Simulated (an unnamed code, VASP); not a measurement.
S: VASP beside the unnamed code

```xyz
4
Lattice="3.4323 0.0000 0.0000 -1.7161 2.9724 0.0000 0.0000 0.0000 6.7066" Properties=species:S:1:pos:R:3 pbc="T T T"
S     0.0000    0.0000    0.0000
S     0.0000    0.0000    3.3533
S     0.0000    1.9816    5.0299
S     1.7161    0.9908    1.6766
```

Alike in both runs: functional r2SCAN; k mesh 15 × 15 × 8; occupations gaussian, width 0.1 eV; no spin polarisation.

The unnamed code relaxed the structure, and its values are those at the end. VASP's run is a single point on that final structure, the one shown.

```csv
,VASP,unnamed code
version,VASP 6.6.1,unnamed code
potentials or method,"VASP PAW PBE potentials, release 64 (S)","scalar-relativistic, plane waves, PAW"
plane-wave cutoff (eV),520,500
valence electrons in the cell,24,24
```

```csv
,VASP,unnamed code,unnamed code less VASP
gap on the k mesh at the Fermi level (eV),none,none,-
pressure (GPa),-0.2,0.0,+0.25
```

VASP's potentials were made for PBE, not for r2SCAN. A gap of «none» marks a metal or a gap that the smearing closes.
